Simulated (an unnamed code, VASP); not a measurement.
# Two plane-wave programs on Cd

File INCAR:

```
AGGAC    = 1.0          
AGGAX    = 1.0          
ALDAC    = 0.0          
ALDAX    = 1.0          
ALGO     = Normal         # electronic algorithm
EDIFF    = 1E-7           # SCF threshold, eV
ENCUT    = 520            # plane-wave cutoff, eV
GGA      = B5             # functional
ISIF     = 2              # what is computed and relaxed
ISMEAR   = -1             # smearing method
LASPH    = T              # aspherical terms in the spheres
LCHARG   = F              # write CHGCAR
LREAL    = F              # projectors in reciprocal space
LWAVE    = F              # write WAVECAR
NBANDS   = 19             # bands
NELM     = 100            # most SCF steps
PREC     = Accurate       # precision mode
SIGMA    = 0.1            # smearing width, eV
```

KPOINTS

```
k-points
0
Gamma
  13 13 9
```

File POSCAR:

```
Cd
1.0
   -3.0742634559      2.9747440576      1.5401297693
    2.9747440576     -3.0742634559      1.5401297693
    2.9758718241      2.9758718241     -1.7223997297
Cd
2
Direct
    0.9967861260      0.0032138740      1.0000000000
    0.7532138740      0.2467861260      0.5000000000
```

Input for the unnamed code:

```yaml
crystal:
  lattice:
    - [-3.0742634559, 2.9747440576, 1.5401297693]
    - [2.9747440576, -3.0742634559, 1.5401297693]
    - [2.9758718241, 2.9758718241, -1.7223997297]
  atoms:
    - { symbol: Cd, position: [0.996786126, 0.003213874, 1.0] }
    - { symbol: Cd, position: [0.753213874, 0.246786126, 0.5] }
hamiltonian:
  xc: blyp
  pseudopotentials:
    kind: paw
    paw:
      Cd: "pseudopotentials/Cd.paw"
basis:
  ecutwfc: 420
  fft_grid_basis: typed
kpoints:
  mp_grid: { grid: [13, 13, 9], shift: [0, 0, 0] }
magnetization:
  spin_polarized: false
scf:
  occupations: { method: fermi_dirac, width: 0.1 }
  lower_state_search: "off"
output:
  stress: true
```

Alike in both runs: task single point; functional BLYP; k mesh 13 × 13 × 9; occupations fermi-dirac, width 0.1 eV; no spin polarisation.

```csv
,VASP,unnamed code
version,VASP 6.6.1,unnamed code
potentials or method,"VASP PAW PBE potentials, release 64 (Cd)","plane waves (420 eV) with PAW, scalar-relativistic"
plane-wave cutoff (eV),520,420
valence electrons in the cell,24,40
```

VASP gave:

```
pressure (GPa)                                                : 2.1
traceless stress, the component that is largest in VASP (GPa) : -0.35
```

**Question.** What did the unnamed code give for the same quantities?

**Answer.** Pressure (GPa): 1.9; traceless stress, the component that is largest in VASP (GPa): -0.34.

VASP's potentials were made for PBE, not for BLYP. VASP's potentials hold 24 valence electrons a cell and the unnamed code's 40, so a difference there can come from the potentials and not from the codes.

How long it took:

|  | unnamed code | VASP |
| --- | --- | --- |
| wall time | 8.5 s | not given |
| run on | 2 threads | 1 core |
| processor | Arm Neoverse V2 | virtual AMD Turin |
| launch command | not recorded | `mpirun -np 1 vasp_std > vasp.out` |

Each time is that of a single run on a host shared with other jobs, which can slow it. A time includes anything else that the run computed. The unnamed code was a development build. These times show the scale of the cost.
